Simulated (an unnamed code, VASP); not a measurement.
## Two plane-wave programs on Ni

INCAR

```
SYSTEM = Ni
PREC = Accurate
ENCUT = 600
EDIFF = 1E-7
ISMEAR = 0
SIGMA = 0.1
LREAL = .FALSE.
LASPH = .TRUE.
NELM = 120
ALGO = Normal
ISIF = 3
LWAVE = .FALSE.
LCHARG = .FALSE.
GGA = PS
IBRION = 2
NSW = 90
EDIFFG = -0.04
GGA_COMPAT = .FALSE.
NELMIN = 4
```

File KPOINTS:

```
regular mesh
0
G
  9 9 9
  0 0 0
```

File POSCAR:

```
Ni
1.0
    1.3160372222      0.7598144445      1.6994372143
   -1.3160372222      0.7598144445      1.6994372143
    0.0000000000     -1.5196288890      1.6994372143
Ni
1
Direct
    0.0000000000      0.0000000000      0.0000000000
```

Input for the unnamed code:

```yaml
crystal:
  lattice:
    - [1.3160372222, 0.7598144445, 1.6994372143]
    - [-1.3160372222, 0.7598144445, 1.6994372143]
    - [0.0, -1.519628889, 1.6994372143]
  atoms:
    - { symbol: Ni, position: [0.0, 0.0, 0.0] }
basis:
  ecutwfc: 420
kpoints:
  mp_grid: { grid: [9, 9, 9] }
hamiltonian:
  xc: pbesol
scf:
  occupations: { method: gaussian, width: 0.1 }
  lower_state_search: "off"
output:
  forces: true
  stress: true
  eigenvalues: true
relax:
  adjacent_minimum: "off"
  f_tol: 0.04
  max_steps: 70
  cell: { stress_tol: 0.4 }
```

Alike in both runs: task relaxation of cell and atoms; functional PBEsol; k mesh 9 × 9 × 9; occupations gaussian, width 0.1 eV; no spin polarisation.

|  | VASP | unnamed code |
| --- | --- | --- |
| version | VASP 6.6.1 | unnamed code |
| potentials or method | VASP PAW PBE potentials, release 64 (Ni) | scalar-relativistic, plane waves, PAW |
| plane-wave cutoff (eV) | 600 | 420 |
| valence electrons in the cell | 10 | 18 |

The unnamed code gave:

| Property | Result |
| --- | --- |
| gap on the k mesh at the Fermi level, each at its own relaxed structure (eV) | none |
| relaxed volume (Å³/atom) | 10.31 |
| relaxed length of the cell vector where the two differ most in proportion (Å) | 2.443 |

Problem. Which values does VASP return?

Solution. gap on the k mesh at the Fermi level, each at its own relaxed structure (eV): none; relaxed volume (Å³/atom): 10.32; relaxed length of the cell vector where the two differ most in proportion (Å): 2.442.

VASP's potentials were made for PBE, not for PBEsol. A gap of «none» marks a metal or a gap that the smearing closes. VASP's potentials hold 10 valence electrons a cell and the unnamed code's 18, so a difference there can come from the potentials and not from the codes.
